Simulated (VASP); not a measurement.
# Si4Mo2C in VASP: notebook

Si4Mo2C is run at these levels: PBE; tasks: single point.

Program: VASP 6.6.1. These are calculated values, not measurements. Logs are shortened: lines on timing, memory, paths and dates and some standing lists are left out, and cuts for length are marked.

**1. The cell of the first run**

The cell holds a slab with vacuum, 7 atoms: a = 3.217 Å, b = 3.217 Å, c = 21.879 Å, α = 90.00°, β = 90.00°, γ = 90.00°.

**2. Single point, PBE**

File INCAR:

```
SYSTEM = Si4Mo2C
ALGO = Normal
DIPOL = 0.5 0.5 0.358
EDIFF = 1E-6
ENCUT = 520
GGA = PE
IDIPOL = 3
ISIF = 2
ISMEAR = 0
LASPH = .True.
LCHARG = .False.
LDIPOL = .True.
LREAL = .False.
LWAVE = .False.
NBANDS = 33
NELM = 60
PREC = Accurate
SIGMA = 0.1
```

File KPOINTS:

```
k-points
0
Gamma
  8 8 1
  0 0 0
```

File POSCAR:

```
Si4Mo2C
1.0
    3.2169717285      0.0000000000      0.0000000000
    0.0000000000      3.2169717285      0.0000000000
    0.0000000000      0.0000000000     21.8787970046
Si Mo C
4 2 1
Direct
    0.0000000000      0.0000000000      0.1828254085
    0.0000000000      0.0000000000      0.3015081460
    0.5000000000      0.5000000000      0.3593659936
    0.5000000000      0.5000000000      0.4743769505
    0.5000000000      0.5000000000      0.2421667772
    0.0000000000      0.0000000000      0.4192862006
    0.5000000000      0.8750000000      0.5281959820
```

Potentials or basis: VASP PAW PBE potentials, release 64 (Si, Mo_sv, C).

Started as:

```sh
> cat potpaw_PBE.64/Si/POTCAR potpaw_PBE.64/Mo_sv/POTCAR potpaw_PBE.64/C/POTCAR > POTCAR
> mpirun -np 1 vasp_std > vasp.out
```

OUTCAR:

```text
SYSTEM = Si4Mo2C
   EDIFF = 1E-6
   ENCUT = 520
   GGA = PE
   ISIF = 2
   ISMEAR = 0
   LASPH = .True.
   LREAL = .False.
   NELM = 60
   PREC = Accurate

 ion  position               nearest neighbor table
   1  0.000  0.000  0.183-   2 2.60   5 2.62   5 2.62   5 2.62   5 2.62
   2  0.000  0.000  0.302-   6 2.58   1 2.60   3 2.60   3 2.60   3 2.60   3 2.60   5 2.62   5 2.62
                             5 2.62   5 2.62
   3  0.500  0.500  0.359-   4 2.52   5 2.56   2 2.60   2 2.60   2 2.60   2 2.60   6 2.63   6 2.63
                             6 2.63   6 2.63
   4  0.500  0.500  0.474-   7 1.69   7 2.33   3 2.52   6 2.57   6 2.57   6 2.57   6 2.57
   5  0.500  0.500  0.242-   3 2.56   1 2.62   1 2.62   1 2.62   1 2.62   2 2.62   2 2.62   2 2.62
                             2 2.62
   6  0.000  0.000  0.419-   4 2.57   4 2.57   4 2.57   4 2.57   2 2.58   3 2.63   3 2.63   3 2.63
                             3 2.63
   7  0.500  0.875  0.528-   4 1.69   4 2.33

  LATTYP: Found a simple tetragonal cell.
 ALAT       =     3.2169717285
 C/A-ratio  =     6.8010535532

  Lattice vectors:

 A1 = (   3.2169717285,   0.0000000000,   0.0000000000)
 A2 = (   0.0000000000,   3.2169717285,   0.0000000000)
 A3 = (   0.0000000000,   0.0000000000,  21.8787970046)

Analysis of symmetry for initial positions (statically):
=====================================================================
 Subroutine PRICEL returns:
 Original cell was already a primitive cell.

 Routine SETGRP: Setting up the symmetry group for a
 simple tetragonal supercell.

 Subroutine GETGRP returns: Found  2 space group operations
 (whereof  2 operations were pure point group operations)
 out of a pool of 16 trial point group operations.

The static configuration has the point symmetry C_1h.

Analysis of symmetry for dynamics (positions and initial velocities):
=====================================================================
 Subroutine PRICEL returns:
 Original cell was already a primitive cell.

 Routine SETGRP: Setting up the symmetry group for a
 simple tetragonal supercell.

 Subroutine GETGRP returns: Found  2 space group operations
 (whereof  2 operations were pure point group operations)
 out of a pool of 16 trial point group operations.

The dynamic configuration has the point symmetry C_1h.

 Subroutine INISYM returns: Found  2 space group operations
 (whereof  2 operations are pure point group operations),
 and found     1 'primitive' translations

----------------------------------------------------------------------------------------

                                     Primitive cell

  volume of cell :     226.4216

  direct lattice vectors                    reciprocal lattice vectors
     3.216971728  0.000000000  0.000000000     0.310851349  0.000000000  0.000000000
     0.000000000  3.216971728  0.000000000     0.000000000  0.310851349  0.000000000
     0.000000000  0.000000000 21.878797005     0.000000000  0.000000000  0.045706352

  length of vectors
     3.216971728  3.216971728 21.878797005     0.310851349  0.310851349  0.045706352

  position of ions in fractional coordinates (direct lattice)
     0.000000000  0.000000000  0.182825409
     0.000000000  0.000000000  0.301508146
     0.500000000  0.500000000  0.359365994
     0.500000000  0.500000000  0.474376951
     0.500000000  0.500000000  0.242166777
     0.000000000  0.000000000  0.419286201
     0.500000000  0.875000000  0.528195982

  ion indices of the primitive-cell ions
   primitive index   ion index
                 1           1
                 2           2
                 3           3
                 4           4
                 5           5
                 6           6
                 7           7

----------------------------------------------------------------------------------------

 KPOINTS: k-points

Automatic generation of k-mesh.
 Grid dimensions read from file:
 generate k-points for:    8    8    1

 Generating k-lattice:

  Cartesian coordinates                     Fractional coordinates (reciprocal lattice)
     0.038856419  0.000000000  0.000000000     0.125000000  0.000000000  0.000000000
     0.000000000  0.038856419  0.000000000     0.000000000  0.125000000  0.000000000
     0.000000000  0.000000000  0.045706352     0.000000000  0.000000000  1.000000000

  Length of vectors
     0.038856419  0.038856419  0.045706352

  Shift w.r.t. Gamma in fractional coordinates (k-lattice)
     0.000000000  0.000000000  0.000000000

 Subroutine IBZKPT returns following result:
 ===========================================

 Found     25 irreducible k-points:

 Following reciprocal coordinates:
            Coordinates               Weight
  0.000000  0.000000  0.000000      1.000000
  0.125000  0.000000  0.000000      2.000000
  0.000000  0.125000  0.000000      2.000000
  0.250000  0.000000  0.000000      2.000000
  0.000000  0.250000  0.000000      2.000000
  0.375000  0.000000  0.000000      2.000000
[... 16 lines left out ...]
  0.500000  0.375000  0.000000      2.000000
 -0.375000  0.500000  0.000000      2.000000
   k-points           NKPTS =     25   k-points in BZ     NKDIM =     25   number of bands    NBANDS=     33
   number of dos      NEDOS =    301   number of ions     NIONS =      7
   total plane-waves  NPLWV =  96768
   dimension x,y,z NGX =    24 NGY =   24 NGZ =  168
   dimension x,y,z NGXF=    48 NGYF=   48 NGZF=  336
   ions per type =               4   2   1
   NGX,Y,Z   is equivalent  to a cutoff of  12.40, 12.40, 12.77 a.u.
   NGXF,Y,Z  is equivalent  to a cutoff of  24.81, 24.81, 25.53 a.u.
 SYSTEM =  Si4Mo2C
   PREC   = accura    normal or accurate (medium, high low for compatibility)
   ISTART =      0    job   : 0-new  1-cont  2-samecut
   ICHARG =      2    charge: 1-file 2-atom 10-const
   ISPIN  =      1    spin polarized calculation?
   LNONCOLLINEAR =      F non collinear calculations
   LSORBIT =      F    spin-orbit coupling
   LASPH  =      T    aspherical Exc in radial PAW
   ENCUT  =  520.0 eV  38.22 Ry    6.18 a.u.   5.98  5.98 40.68*2*pi/ulx,y,z
   NELM   =     60;   NELMIN=  2; NELMDL= -5     # of ELM steps
   EDIFF  = 0.1E-05   stopping-criterion for ELM
   LREAL  =      F    real-space projection
   EDIFFG = 0.1E-04   stopping-criterion for IOM
   NSW    =      0    number of steps for IOM
   IBRION =     -1    ionic relax: 0-MD 1-quasi-New 2-CG
   NFREE  =      0    steps in history (QN), initial steepest desc. (CG)
   ISIF   =      2    stress and relaxation
   ISYM   =      2    0-nonsym 1-usesym 2-fastsym
   POTIM  = 0.5000    time-step for ionic-motion
   TEBEG  =    0.0;   TEEND  =   0.0 temperature during run
   PSTRESS=    0.0 pullay stress
   NELECT =      48.0000    total number of electrons
   NUPDOWN=      -1.0000    fix difference up-down
   EMIN   =  10.00;   EMAX   =-10.00  energy-range for DOS
   EFERMI =   0.00;   METHOD = LEGACY
   ISMEAR =     0;   SIGMA  =   0.10  broadening in eV -4-tet -1-fermi 0-gaus
   EFERMI_NEDOS =   21; number of points for ismear=-14 and -15
   IALGO  =     38    algorithm
   IMIX   =      4    mixing-type and parameters
     AMIX     =   0.40;   BMIX     =  1.00
     AMIX_MAG =   1.60;   BMIX_MAG =  1.00
  volume/ion in A,a.u.               =      32.35       218.28
  Fermi-wavevector in a.u.,A,eV,Ry     =   0.976149  1.844653 12.964530  0.952866
  Thomas-Fermi vector in A             =   2.106744
   LORBIT       =      0    0 simple, 1 ext, 2 COOP (PROOUT), +10 PAW based schemes
   GGA     = PE    functional components
   LHFCALC =     F    Hartree Fock is set to
   AEXX    =    0.0000 exact exchange contribution
   IVDW    =     0    specifies the selected vdW correction
   LEPSILON=     F    determine dielectric tensor
   LRPA    =     F    only Hartree local field effects (RPA)
 non-spin polarized calculation
 Gauss-broadening in eV      SIGMA  =   0.10
  energy-cutoff  :      520.00
  volume of cell :      226.42
 maximum number of plane-waves:      6156
   NGX = 11   NGY = 11   NGZ = 81

 dipolmoment           0.000000      0.000000     -0.032177 electrons x Angstroem

 number of electron      48.0000006 magnetization

 dipolmoment           0.000000      0.000000      0.123341 electrons x Angstroem

 Free energy of the ion-electron system (eV)
  ---------------------------------------------------
  ext. energy  EPLUGINS =         0.00000000
  ---------------------------------------------------
  free energy    TOTEN  =       -49.46754322 eV

  energy without entropy =      -49.45888790  energy(sigma->0) =      -49.46321556

 E-fermi :   1.0497     XC(G=0):  -5.7370

 val. band max:        1.0099063624   @ k =   0.3750   0.0000   0.0000
 cond. band min:       1.1178014799   @ k =   0.1250   0.0000   0.0000
 fundamental gap:      0.1078951174
 Fermi energy:         1.0496855558

 k-point     1 :       0.0000    0.0000    0.0000
  band No.  band energies     occupation
      1     -59.6269      2.00000
      2     -59.4678      2.00000
      3     -33.7875      2.00000
      4     -33.7614      2.00000
      5     -33.6326      2.00000
      6     -33.6220      2.00000
[... 25 lines left out ...]
     32       5.0469      0.00000
     33       5.3660      0.00000

 k-point     2 :       0.1250    0.0000    0.0000
  band No.  band energies     occupation
      1     -59.6244      2.00000
      2     -59.4653      2.00000
      3     -33.8243      2.00000
      4     -33.7570      2.00000
      5     -33.6288      2.00000
      6     -33.6178      2.00000
[... 25 lines left out ...]
     32       5.3381      0.00000
     33       5.5488      0.00000
[... 754 lines left out ...]
     32       5.0052      0.00000
     33       5.2031      0.00000

 k-point    24 :      -0.3750    0.5000    0.0000
  band No.  band energies     occupation
      1     -59.5955      2.00000
      2     -59.4369      2.00000
      3     -33.9623      2.00000
      4     -33.8687      2.00000
      5     -33.7285      2.00000
      6     -33.7169      2.00000
[... 25 lines left out ...]
     32       5.0582      0.00000
     33       5.3019      0.00000

 [... further k-points ...]

------------------------ aborting loop because EDIFF is reached ----------------------------------------

 vacuum level on the upper side and lower side of the slab       (xc-potential included)         1.044        -1.060

  FORCE on cell =-STRESS in cart. coord.  units (eV):
  Direction    XX          YY          ZZ          XY          YZ          ZX
  --------------------------------------------------------------------------------------
  -------------------------------------------------------------------------------------
  Total       -0.9253116      3.0603610     -0.5095552      0.0000000      6.5492285      0.0000000
  in kB       -6.5475777     21.6553554     -3.6056525      0.0000000     46.3428561      0.0000000
  external PRESSURE =       3.8340417 kB  Pullay stress =       0.0000000 kB

 VOLUME and BASIS-vectors are now :
 -----------------------------------------------------------------------------
  energy-cutoff  :      520.00
  volume of cell :      226.42
      direct lattice vectors                 reciprocal lattice vectors
     3.216971728  0.000000000  0.000000000     0.310851349  0.000000000  0.000000000
     0.000000000  3.216971728  0.000000000     0.000000000  0.310851349  0.000000000
     0.000000000  0.000000000 21.878797005     0.000000000  0.000000000  0.045706352

 POSITION                                       TOTAL-FORCE (eV/Angst)
 -----------------------------------------------------------------------------------
      0.00000      0.00000      4.00000         0.000000     -0.020623      0.593600
      0.00000      0.00000      6.59664         0.000000      0.017918     -0.576776
      1.60849      1.60849      7.86250         0.000000      0.026001     -0.195155
      1.60849      1.60849     10.37880         0.000000     -4.763624      0.052784
      1.60849      1.60849      5.29832         0.000000      0.004815     -0.204880
      0.00000      0.00000      9.17348         0.000000     -0.419471      0.338475
      1.60849      2.81485     11.55629         0.000000      5.154983     -0.008047
 -----------------------------------------------------------------------------------
    total drift:                                0.000000     -0.000046      0.000394

  FREE ENERGIE OF THE ION-ELECTRON SYSTEM (eV)
  ---------------------------------------------------
  free  energy   TOTEN  =       -49.4675432184 eV

  energy  without entropy=      -49.4588878973  energy(sigma->0) =      -49.46321556

 vacuum level on the upper side and lower side of the slab         7.735         5.579
```

Run time: 2.9 min. Hardware: 1 thread of Intel Xeon 6975P-C (Granite Rapids), shared host; peak memory 0.39 GiB.

Results:

* Free energy: -49.4675 eV
* Largest force: 5.155 eV/Å
* Band gap on the k mesh: zero (bands 24 and 25 overlap by 0.63 eV)

Forces in eV/Å, atoms in the order of the input:
```
Si   0.000 -0.021  0.594
Si   0.000  0.018 -0.577
Si   0.000  0.026 -0.195
Si   0.000 -4.764  0.053
Mo   0.000  0.005 -0.205
Mo   0.000 -0.419  0.338
C    0.000  5.155 -0.008
```

[end of part 1 of 2]

The gap in the log of VASP goes by the Fermi energy; the results here count the filled bands.